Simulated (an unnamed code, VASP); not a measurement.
# Two plane-wave programs on Cd2HgO3

```
CELL_PARAMETERS angstrom
-1.69808 1.69808 7.29505
1.69808 -1.69808 7.29505
1.69808 1.69808 -7.29505
ATOMIC_POSITIONS crystal
Cd 0.83260 0.83260 0.00000
Cd 0.16740 0.16740 0.00000
Hg 0.50000 0.50000 0.00000
O 0.00000 0.00000 0.00000
O 0.67010 0.67010 0.00000
O 0.32990 0.32990 0.00000
```

Alike in both runs: functional PBE; k mesh 16 × 16 × 16; occupations gaussian, width 0.1 eV; no spin polarisation.

The unnamed code relaxed the structure, and its values are those at the end. VASP's run is a single point on that final structure, the one shown.

|  | VASP | unnamed code |
| --- | --- | --- |
| version | VASP 6.6.1 | unnamed code |
| potentials or method | VASP PAW PBE potentials, release 64 (Cd, Hg, O), cutoff 520 eV | scalar-relativistic, plane waves, PAW |
| valence electrons in the cell | 54 | 78 |

The unnamed code gave:

| Item | Value |
| --- | --- |
| gap on the k mesh at the Fermi level (eV) | none |
| pressure (GPa) | 0.0 |
| rms of the force components (eV/Å) | 0.001 |

Question: Which values does VASP return?

Answer: gap on the k mesh at the Fermi level (eV): none; pressure (GPa): 1.1; rms of the force components (eV/Å): 0.006.

A gap of «none» marks a metal or a gap that the smearing closes. VASP's potentials hold 54 valence electrons a cell and the unnamed code's 78, so a difference there can come from the potentials and not from the codes.

Neither program's run includes spin-orbit coupling.

Time and hardware:

- unnamed code: 5.6 min of wall time on 1 thread of an Intel Xeon 6975P-C (Granite Rapids), started by `dft run input.yaml --threads 1 --pin off --max-ram 2560MiB --backend cpu --events-out ev --progress --plain --runs-dir out`.

Each time is that of a single run on a shared host, so it is rough. The unnamed code's time covers its whole relaxation, of 7 steps. The unnamed code was a development build. These times show the scale of the cost.
